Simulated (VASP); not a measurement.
# SiC in VASP: a series of runs, part 2 of 2

VASP 6.6.1. The steps go on from the part before.

## Step 4: Single point, r2SCAN

Contents of POSCAR:

```
SiC
1.0
    1.5389000000     -2.6675000000      0.0000000000
    1.5389000000      2.6675000000      0.0000000000
    0.0000000000      0.0000000000     15.1219000000
Si C
6 6
Direct
    0.1673000000      0.8327000000      0.8580000000
    0.8327000000      0.1673000000      0.3580000000
    0.5007000000      0.4993000000      0.5241000000
    0.4993000000      0.5007000000      0.0241000000
    0.8357000000      0.1643000000      0.6912400000
    0.1643000000      0.8357000000      0.1912400000
    0.4960000000      0.5040000000      0.6503000000
    0.5040000000      0.4960000000      0.1503000000
    0.1600000000      0.8400000000      0.9817000000
    0.8400000000      0.1600000000      0.4817000000
    0.8290000000      0.1710000000      0.8168000000
    0.1710000000      0.8290000000      0.3168000000
```

Contents of INCAR.step1:

```
ALGO = Normal
EDIFF = 1E-4
ENCUT = 520
GGA = PE
ISMEAR = 0
LASPH = T
LCHARG = F
LREAL = F
LWAVE = T
NBANDS = 36
NELM = 80
PREC = Accurate
SIGMA = 0.01
```

Contents of INCAR.step2:

```
ALGO = Normal
EDIFF = 1E-6
ENCUT = 520
ISIF = 2
ISMEAR = 0
ISTART = 1
LASPH = T
LCHARG = T
LELF = T
LMIXTAU = T
LREAL = F
LVHAR = T
LWAVE = F
METAGGA = R2SCAN
NBANDS = 36
NELM = 80
PREC = Accurate
SIGMA = 0.01
```

Contents of KPOINTS:

```
k-points
0
Gamma
  8 8 2
```

Potentials or basis: VASP PAW PBE potentials, release 64 (Si, C).

The run is started by

```console
$ cat potpaw_PBE.64/Si/POTCAR potpaw_PBE.64/C/POTCAR > POTCAR
$ cp INCAR.step1 INCAR
$ mpirun -np 1 vasp_std > vasp.out
$ cp INCAR.step2 INCAR
$ mpirun -np 1 vasp_std > vasp.out
```

OUTCAR:

```text
EDIFF = 1E-6
   ENCUT = 520
   ISIF = 2
   ISMEAR = 0
   ISTART = 1
   LASPH = T
   LREAL = F
   METAGGA = R2SCAN
   NELM = 80
   PREC = Accurate

 ion  position               nearest neighbor table
   1  0.167  0.833  0.858-  11 1.87  11 1.87   9 1.87  11 1.91   4 3.07   4 3.08   4 3.08   5 3.08
                             5 3.09   5 3.09
   2  0.833  0.167  0.358-  12 1.87  12 1.87  10 1.87  12 1.91   3 3.07   3 3.08   3 3.08   6 3.08
                             6 3.09   6 3.09
   3  0.501  0.499  0.524-  10 1.87  10 1.87   7 1.91  10 1.92   2 3.07   2 3.08   2 3.08   5 3.09
                             5 3.09   5 3.10
   4  0.499  0.501  0.024-   9 1.87   9 1.87   8 1.91   9 1.92   1 3.07   1 3.08   1 3.08   6 3.09
                             6 3.09   6 3.10
   5  0.836  0.164  0.691-   7 1.87   7 1.87  11 1.90   7 1.92   1 3.08   3 3.09   3 3.09   1 3.09
                             1 3.09   3 3.10
   6  0.164  0.836  0.191-   8 1.87   8 1.87  12 1.90   8 1.92   2 3.08   4 3.09   4 3.09   2 3.09
                             2 3.09   4 3.10
   7  0.496  0.504  0.650-   5 1.87   5 1.87   3 1.91   5 1.92
   8  0.504  0.496  0.150-   6 1.87   6 1.87   4 1.91   6 1.92
   9  0.160  0.840  0.982-   1 1.87   4 1.87   4 1.87   4 1.92
  10  0.840  0.160  0.482-   2 1.87   3 1.87   3 1.87   3 1.92
  11  0.829  0.171  0.817-   1 1.87   1 1.87   5 1.90   1 1.91
  12  0.171  0.829  0.317-   2 1.87   2 1.87   6 1.90   2 1.91

  LATTYP: Found a base centered orthorhombic cell.
 ALAT       =     3.0778000000
 B/A-ratio  =     1.7333809864
 C/A-ratio  =     4.9132172331

  Lattice vectors:

 A1 = (   1.5389000000,  -2.6675000000,   0.0000000000)
 A2 = (   1.5389000000,   2.6675000000,   0.0000000000)
 A3 = (   0.0000000000,   0.0000000000,  15.1219000000)

Analysis of symmetry for initial positions (statically):
=====================================================================
 Subroutine PRICEL returns:
 Original cell was already a primitive cell.

 Routine SETGRP: Setting up the symmetry group for a
 base centered orthorhombic supercell.

 Subroutine GETGRP returns: Found  4 space group operations
[... 165 lines left out ...]
   LHFCALC =     F    Hartree Fock is set to
   AEXX    =    0.0000 exact exchange contribution
   IVDW    =     0    specifies the selected vdW correction
   LEPSILON=     F    determine dielectric tensor
   LRPA    =     F    only Hartree local field effects (RPA)
 non-spin polarized calculation
 Gauss-broadening in eV      SIGMA  =   0.01
  energy-cutoff  :      520.00
  volume of cell :      124.15
 maximum number of plane-waves:      3364
   NGX = 11   NGY = 11   NGZ = 57

 number of electron      48.0000003 magnetization

 Free energy of the ion-electron system (eV)
  ---------------------------------------------------
  ext. energy  EPLUGINS =         0.00000000
  ---------------------------------------------------
  free energy    TOTEN  =      -115.89194624 eV

  energy without entropy =     -115.89194624  energy(sigma->0) =     -115.89194624

 E-fermi :   8.1826     XC(G=0): -11.9320

 val. band max:        8.1391466276   @ k =   0.0000   0.0000   0.0000
 cond. band min:      10.3816405586   @ k =   0.5000   0.5000   0.0000
 fundamental gap:      2.2424939310
 Fermi energy:         8.1826217611

 k-point     1 :       0.0000    0.0000    0.0000
  band No.  band energies     occupation
      1      -8.2057      2.00000
      2      -7.6840      2.00000
      3      -7.6113      2.00000
      4      -6.1174      2.00000
      5      -6.0420      2.00000
      6      -4.5874      2.00000
[... 925 lines left out ...]
     35      16.6580      0.00000
     36      16.6580      0.00000

 [... further k-points ...]
[... 5 lines left out ...]
  --------------------------------------------------------------------------------------
  -------------------------------------------------------------------------------------
  Total        1.3078151     -1.4645814     -0.5839401      0.0000000      0.0000000      0.0000000
  in kB       16.8774073    -18.9004834     -7.5357717      0.0000000      0.0000000      0.0000000
  external PRESSURE =      -3.1862826 kB  Pullay stress =       0.0000000 kB

 VOLUME and BASIS-vectors are now :
 -----------------------------------------------------------------------------
  energy-cutoff  :      520.00
  volume of cell :      124.15
      direct lattice vectors                 reciprocal lattice vectors
     1.538900000 -2.667500000  0.000000000     0.324907401 -0.187441425  0.000000000
     1.538900000  2.667500000  0.000000000     0.324907401  0.187441425  0.000000000
     0.000000000  0.000000000 15.121900000     0.000000000  0.000000000  0.066129256

 POSITION                                       TOTAL-FORCE (eV/Angst)
 -----------------------------------------------------------------------------------
      1.53890      1.77495     12.97459         0.000000      0.525597     -0.221445
      1.53890     -1.77495      5.41364         0.000000     -0.525597     -0.221445
      1.53890     -0.00373      7.92539         0.000000     -0.443633      0.095436
      1.53890      0.00373      0.36444         0.000000      0.443633      0.095436
      1.53890     -1.79096     10.45286         0.000000      0.666816      0.224757
      1.53890      1.79096      2.89191         0.000000     -0.666816      0.224757
      1.53890      0.02134      9.83377         0.000000     -0.623555     -0.298508
      1.53890     -0.02134      2.27282         0.000000      0.623555     -0.298508
      1.53890      1.81390     14.84517         0.000000     -0.613602      0.420536
      1.53890     -1.81390      7.28422         0.000000      0.613602      0.420536
      1.53890     -1.75522     12.35157         0.000000     -0.535895     -0.220775
      1.53890      1.75522      4.79062         0.000000      0.535895     -0.220775
 -----------------------------------------------------------------------------------
    total drift:                                0.000000      0.000000      0.000179

  FREE ENERGIE OF THE ION-ELECTRON SYSTEM (eV)
  ---------------------------------------------------
  free  energy   TOTEN  =      -115.8919462415 eV

  energy  without entropy=     -115.8919462415  energy(sigma->0) =     -115.89194624
```

OSZICAR.step1:

```text
N       E                     dE             d eps       ncg     rms          rms(c)
DAV:   1     0.121031458386E+03    0.12103E+03   -0.21667E+04  3024   0.120E+03
DAV:   2    -0.899134945112E+02   -0.21094E+03   -0.19782E+03  3924   0.209E+02
DAV:   3    -0.101266364904E+03   -0.11353E+02   -0.11270E+02  3984   0.460E+01
DAV:   4    -0.101434999650E+03   -0.16863E+00   -0.16829E+00  3856   0.645E+00
DAV:   5    -0.101438494862E+03   -0.34952E-02   -0.34921E-02  3876   0.887E-01    0.216E+01
DAV:   6    -0.905796572509E+02    0.10859E+02   -0.31900E+01  3712   0.209E+01    0.966E+00
DAV:   7    -0.903330076602E+02    0.24665E+00   -0.32427E+00  4004   0.685E+00    0.414E+00
DAV:   8    -0.902879620910E+02    0.45046E-01   -0.19987E-01  3672   0.180E+00    0.129E+00
DAV:   9    -0.902833284849E+02    0.46336E-02   -0.29000E-02  3764   0.787E-01    0.183E-01
DAV:  10    -0.902840203602E+02   -0.69188E-03   -0.23053E-03  3852   0.207E-01    0.954E-02
DAV:  11    -0.902841656937E+02   -0.14533E-03   -0.28964E-04  3112   0.954E-02    0.197E-02
DAV:  12    -0.902841681897E+02   -0.24960E-05   -0.28760E-05  2092   0.239E-02
   1 F= -.90284168E+02 E0= -.90284168E+02  d E =-.261086E-22
```

It took 4.5 min on 1 thread of Intel Xeon 6975P-C (Granite Rapids), shared host; peak memory 0.32 GiB.

Results:

- Free energy: -115.8919 eV
- Pressure: -0.3 GPa
- Largest force: 0.744 eV/Å
- Band gap on the k mesh: 2.24 eV (least direct gap 3.55 eV)

Forces in eV/Å, atoms in the order of the input:
```
Si   0.000  0.526 -0.221
Si   0.000 -0.526 -0.221
Si   0.000 -0.444  0.095
Si   0.000  0.444  0.095
Si   0.000  0.667  0.225
Si   0.000 -0.667  0.225
C    0.000 -0.624 -0.299
C    0.000  0.624 -0.299
C    0.000 -0.614  0.421
C    0.000  0.614  0.421
C    0.000 -0.536 -0.221
C    0.000  0.536 -0.221
```

Stress tensor (GPa, compression positive):
```
 1.69  0.00  0.00
 0.00 -1.89  0.00
 0.00  0.00 -0.75
```

Caveat: the PAW data sets were made with another functional, which shifts forces and pressure a little. A k mesh can miss the band edges.
